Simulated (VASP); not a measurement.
Input of a VASP 6.6.1 run:

Contents of INCAR:

```
  ALGO = Normal
  EDIFF = 1E-6
  ENCUT = 500
  GGA = PS
  GGA_COMPAT = False
  ISIF = 2
  ISMEAR = 0
  ISPIN = 2
  LASPH = True
  LCHARG = False
  LMAXMIX = 4
  LORBIT = 11
  LREAL = False
  LWAVE = False
  MAGMOM = 1.05 1.05 0.97 0
  NBANDS = 33
  NELM = 200
  PREC = Accurate
  SIGMA = 0.1
```

KPOINTS

```
k-points
0
Gamma
  6 6 6
```

POSCAR

```
Mn3Al
1.0
    0.0000000000      2.8434602143      2.8434602143
    2.8434602143      0.0000000000      2.8434602143
    2.8434602143      2.8434602143      0.0000000000
Mn Al
3 1
Direct
    0.7500000000      0.7500000000      0.7500000000
    0.2500000000      0.2500000000      0.2500000000
    0.0000000000      0.0000000000      0.0000000000
    0.5000000000      0.5000000000      0.5000000000
```

Potentials or basis: VASP PAW PBE potentials, release 64 (Mn_pv, Al).

Run with:

```console
$ cat potpaw_PBE.64/Mn_pv/POTCAR potpaw_PBE.64/Al/POTCAR > POTCAR
$ mpirun -np 1 vasp_std > vasp.out
```

Problem. What does it give for the site moments?

Solution. Mn +0.63, -0.06 (each value once); Al -0.01 μB.

Problem. Predict the pressure.

Solution. -8.7 GPa.

Problem. Estimate the net moment.

Solution. 1.20 μB per cell.

Caveat: the cell stands under tension; the PAW data sets were made with another functional, which shifts forces and pressure a little.

The PBEsol single point behind this (4 atoms in its input) took 2.1 min of wall time on one MPI rank of Intel Xeon 8481C. The host was shared with other jobs, which can slow a run.
